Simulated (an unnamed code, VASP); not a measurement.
# Cl in VASP and in the unnamed code

The input INCAR:

```
ALGO     = Normal         # electronic algorithm
EDIFF    = 1E-6           # SCF threshold, eV
ENCUT    = 520            # plane-wave cutoff, eV
GGA      = PS             # functional
ISIF     = 2              # what is computed and relaxed
ISMEAR   = 0              # smearing method
LASPH    = T              # aspherical terms in the spheres
LCHARG   = F              # write CHGCAR
LREAL    = F              # projectors in reciprocal space
LWAVE    = F              # write WAVECAR
NBANDS   = 22             # bands
NELM     = 100            # most SCF steps
PREC     = Accurate       # precision mode
SIGMA    = 0.02           # smearing width, eV
```

Contents of KPOINTS:

```
k-points
0
Gamma
  8 8 4
```

The input POSCAR:

```
Cl
1.0
    3.0349088000     -2.0503512000      0.0449696000
    3.1536736000      2.2157736000      0.1422304000
    0.2478000000      0.1793246000      8.0987648000
Cl
4
Direct
    0.1003085508      0.8553933723      0.0942312349
    0.6737188072      0.3685536287      0.4021985472
    0.7795542010      0.1825675939      0.9064745763
    0.4464200435      0.5934870078      0.5970956416
```

Input for the unnamed code:

```yaml
crystal:
  lattice:
    - [3.0349088, -2.0503512, 0.0449696]
    - [3.1536736, 2.2157736, 0.1422304]
    - [0.2478, 0.1793246, 8.0987648]
  atoms:
    - { symbol: Cl, position: [0.1003085508, 0.8553933723, 0.0942312349] }
    - { symbol: Cl, position: [0.6737188072, 0.3685536287, 0.4021985472] }
    - { symbol: Cl, position: [0.779554201, 0.1825675939, 0.9064745763] }
    - { symbol: Cl, position: [0.4464200435, 0.5934870078, 0.5970956416] }
basis:
  ecutwfc: 420
kpoints:
  mp_grid: { grid: [8, 8, 4] }
hamiltonian:
  xc: pbesol
scf:
  occupations: { method: gaussian, width: 0.02 }
output:
  forces: true
  stress: true
  eigenvalues: true
```

Change from the starting cell: all atoms moved at random, cell strained at random.

Alike in both runs: task single point; functional PBEsol; k mesh 8 × 8 × 4; occupations gaussian, width 0.02 eV; no spin polarisation.

|  | VASP | unnamed code |
| --- | --- | --- |
| version | VASP 6.6.1 | unnamed code |
| potentials or method | VASP PAW PBE potentials, release 64 (Cl) | scalar-relativistic, plane waves, PAW |
| plane-wave cutoff (eV) | 520 | 420 |
| valence electrons in the cell | 28 | 28 |

|  | VASP | unnamed code | unnamed code less VASP |
| --- | --- | --- | --- |
| gap on the k mesh at the Fermi level (eV) | 2.28 | 2.22 | -0.053 |
| least direct gap on the mesh (eV) | 2.43 | 2.38 | -0.053 |
| pressure (GPa) | 2.6 | 3.1 | +0.45 |
| traceless stress, the component that is largest in VASP (GPa) | 3.04 | 3.19 | +0.144 |
| rms of the force components (eV/Å) | 1.005 | 1.122 | +0.1168 |

VASP's potentials were made for PBE, not for PBEsol. Atom by atom the forces differ by 0.134 eV/Å (rms over components).

Run times:

|  | VASP | unnamed code |
| --- | --- | --- |
| wall time | not given | 38 s |
| run on | 1 core | 1 thread |
| processor | AMD EPYC 9R45 (Zen 5) | not recorded |
| launch command | `mpirun -np 1 vasp_std > vasp.out` | `dft run input.yaml --threads 1 --pin off --max-ram 1331MiB --backend cpu --events-out ev --progress --plain --runs-dir out` |

Each run was timed once on a host shared with other jobs, which can slow it. A run may also have computed things that aren't shown. The unnamed code was a development build.
